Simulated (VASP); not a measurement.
# Al5As (Pmm2) in VASP: a series of runs, part 2 of 2

VASP 6.6.1. Earlier steps stand in the parts before.

**3. Single point, PBE (19.89 Å³/atom)**

This run uses another cell than the first one, of 19.89 Å³/atom.

INCAR reads:

```
PREC = Accurate
ENCUT = 500
EDIFF = 1E-6
ISMEAR = 0
SIGMA = 0.1
LREAL = False
LASPH = True
NELM = 120
ALGO = Normal
ISIF = 2
LWAVE = False
LCHARG = False
GGA = PE
NBANDS = 32
GGA_COMPAT = False
```

KPOINTS reads:

```
regular mesh
0
Gamma
  8 8 4
```

POSCAR reads:

```
Al5As
1.0
    4.0822430363      0.0000000000      0.0000000000
    0.0000000000      4.0301671671      0.0000000000
    0.0000000000      0.0000000000     14.5070425139
Al As
10 2
Direct
    0.5000000000      0.0000000000      0.6818770882
    0.0000000000      0.5000000000      0.8883926728
    0.0000000000      0.5000000000      0.1361194228
    0.5000000000      0.0000000000      0.1170242991
    0.0000000000      0.0000000000      0.5547834534
    0.0000000000      0.5000000000      0.4099931164
    0.5000000000      0.5000000000      0.5428186049
    0.5000000000      0.0000000000      0.4048472818
    0.0000000000      0.0000000000      0.2704079113
    0.5000000000      0.5000000000      0.2604615676
    0.5000000000      0.5000000000      0.7894426512
    0.0000000000      0.0000000000      0.9978319307
```

Potentials or basis: VASP PAW PBE potentials, release 64 (Al, As).

On the command line:

```bash
$ cat potpaw_PBE.64/Al/POTCAR potpaw_PBE.64/As/POTCAR > POTCAR
$ mpirun -np 1 vasp_std > vasp.out
```

OUTCAR:

```text
PREC = Accurate
   ENCUT = 500
   EDIFF = 1E-6
   ISMEAR = 0
   LREAL = False
   LASPH = True
   NELM = 120
   ISIF = 2
   GGA = PE

 ion  position               nearest neighbor table
   1  0.500  0.000  0.682-  11 2.55  11 2.55   5 2.75   5 2.75   7 2.85   7 2.85
   2  0.000  0.500  0.888-  11 2.50  11 2.50  12 2.57  12 2.57
   3  0.000  0.500  0.136-  10 2.72  10 2.72   9 2.80   9 2.80  12 2.84  12 2.84   4 2.88   4 2.88
                             4 2.88   4 2.88
   4  0.500  0.000  0.117-  12 2.68  12 2.68   3 2.88   3 2.88   3 2.88   3 2.88  10 2.90  10 2.90
                             9 3.02   9 3.02
   5  0.000  0.000  0.555-   1 2.75   1 2.75   7 2.87   7 2.87   7 2.87   7 2.87   6 2.91   6 2.91
                             8 2.98   8 2.98
   6  0.000  0.500  0.410-   7 2.81   7 2.81   9 2.86   9 2.86   8 2.87   8 2.87   8 2.87   8 2.87
                             5 2.91   5 2.91  10 2.98  10 2.98
   7  0.500  0.500  0.543-   6 2.81   6 2.81   8 2.84   8 2.84   1 2.85   1 2.85   5 2.87   5 2.87
                             5 2.87   5 2.87
   8  0.500  0.000  0.405-   9 2.82   9 2.82   7 2.84   7 2.84   6 2.87   6 2.87   6 2.87   6 2.87
                            10 2.91  10 2.91   5 2.98   5 2.98
   9  0.000  0.000  0.270-   3 2.80   3 2.80   8 2.82   8 2.82   6 2.86   6 2.86  10 2.87  10 2.87
[... 226 lines left out ...]
      6       0.6157      2.00000
[... 829 lines left out ...]
     31      10.3145      0.00000
     32      10.6271      0.00000

 [... further k-points ...]
[... 5 lines left out ...]
  --------------------------------------------------------------------------------------
  -------------------------------------------------------------------------------------
  Total       -2.7418705     -2.6882439     -2.7156518      0.0000000      0.0000000      0.0000000
  in kB      -18.4058859    -18.0458958    -18.2298826      0.0000000      0.0000000      0.0000000
  external PRESSURE =     -18.2272214 kB  Pullay stress =       0.0000000 kB

 VOLUME and BASIS-vectors are now :
 -----------------------------------------------------------------------------
  energy-cutoff  :      500.00
  volume of cell :      238.67
      direct lattice vectors                 reciprocal lattice vectors
     4.082243036  0.000000000  0.000000000     0.244963367  0.000000000  0.000000000
     0.000000000  4.030167167  0.000000000     0.000000000  0.248128665  0.000000000
     0.000000000  0.000000000 14.507042514     0.000000000  0.000000000  0.068932038

 POSITION                                       TOTAL-FORCE (eV/Angst)
 -----------------------------------------------------------------------------------
      2.04112      0.00000      9.89202         0.000000      0.000000     -0.013855
      0.00000      2.01508     12.88795         0.000000      0.000000      0.004430
      0.00000      2.01508      1.97469         0.000000      0.000000      0.012043
      2.04112      0.00000      1.69768         0.000000      0.000000      0.005821
      0.00000      0.00000      8.04827         0.000000      0.000000      0.002729
      0.00000      2.01508      5.94779         0.000000      0.000000      0.004040
      2.04112      2.01508      7.87469         0.000000      0.000000     -0.002367
      2.04112      0.00000      5.87314         0.000000      0.000000     -0.002460
      0.00000      0.00000      3.92282         0.000000      0.000000      0.002366
      2.04112      2.01508      3.77853         0.000000      0.000000     -0.005083
      2.04112      2.01508     11.45248         0.000000      0.000000     -0.003835
      0.00000      0.00000     14.47559         0.000000      0.000000     -0.003827
 -----------------------------------------------------------------------------------
    total drift:                               -0.000000     -0.000000      0.000065

  FREE ENERGIE OF THE ION-ELECTRON SYSTEM (eV)
  ---------------------------------------------------
  free  energy   TOTEN  =       -47.0555468014 eV

  energy  without entropy=      -47.0360746910  energy(sigma->0) =      -47.04581075
```

OSZICAR:

```text
N       E                     dE             d eps       ncg     rms          rms(c)
DAV:   1     0.663262790267E+02    0.66326E+02   -0.13982E+04  4800   0.976E+02
DAV:   2    -0.415609513644E+02   -0.10789E+03   -0.10248E+03  5880   0.133E+02
DAV:   3    -0.480033077063E+02   -0.64424E+01   -0.63146E+01  6232   0.288E+01
DAV:   4    -0.481326784621E+02   -0.12937E+00   -0.12915E+00  5792   0.480E+00
DAV:   5    -0.481361914745E+02   -0.35130E-02   -0.35128E-02  6768   0.853E-01    0.541E+00
DAV:   6    -0.472745345576E+02    0.86166E+00   -0.28293E+00  5552   0.757E+00    0.340E+00
DAV:   7    -0.471084747950E+02    0.16606E+00   -0.69267E-01  5584   0.384E+00    0.214E+00
DAV:   8    -0.470775064016E+02    0.30968E-01   -0.66003E-01  5944   0.258E+00    0.739E-01
DAV:   9    -0.470584766506E+02    0.19030E-01   -0.13179E-01  5920   0.131E+00    0.424E-01
DAV:  10    -0.470555191166E+02    0.29575E-02   -0.31967E-02  5768   0.579E-01    0.215E-01
DAV:  11    -0.470553799398E+02    0.13918E-03   -0.29249E-03  5776   0.239E-01    0.139E-01
DAV:  12    -0.470554945892E+02   -0.11465E-03   -0.73473E-04  5816   0.936E-02    0.474E-02
DAV:  13    -0.470555431598E+02   -0.48571E-04   -0.11044E-04  5696   0.424E-02    0.986E-03
DAV:  14    -0.470555442932E+02   -0.11333E-05   -0.97462E-06  6304   0.130E-02    0.845E-03
DAV:  15    -0.470555470536E+02   -0.27604E-05   -0.57789E-06  5592   0.932E-03    0.362E-03
DAV:  16    -0.470555468014E+02    0.25217E-06   -0.48828E-07  3640   0.310E-03
   1 F= -.47055547E+02 E0= -.47045811E+02  d E =-.194721E-01
```

Run time: 14 min. Hardware: 1 thread of Oxide Virtual Turin-like, shared host; peak memory 0.54 GiB.

Results:

```yaml
Free_energy: -47.0555 eV
Pressure: -1.8 GPa
Largest_force: 0.014 eV/Å
Band_gap_on_the_k_mesh: zero (bands 20 and 21 overlap by 1.87 eV)
```

Forces in eV/Å, atoms in the order of the input:
```
Al   0.000  0.000 -0.014
Al   0.000  0.000  0.004
Al   0.000  0.000  0.012
Al   0.000  0.000  0.006
Al   0.000  0.000  0.003
Al   0.000  0.000  0.004
Al   0.000  0.000 -0.002
Al   0.000  0.000 -0.002
Al   0.000  0.000  0.002
Al   0.000  0.000 -0.005
As   0.000  0.000 -0.004
As   0.000  0.000 -0.004
```
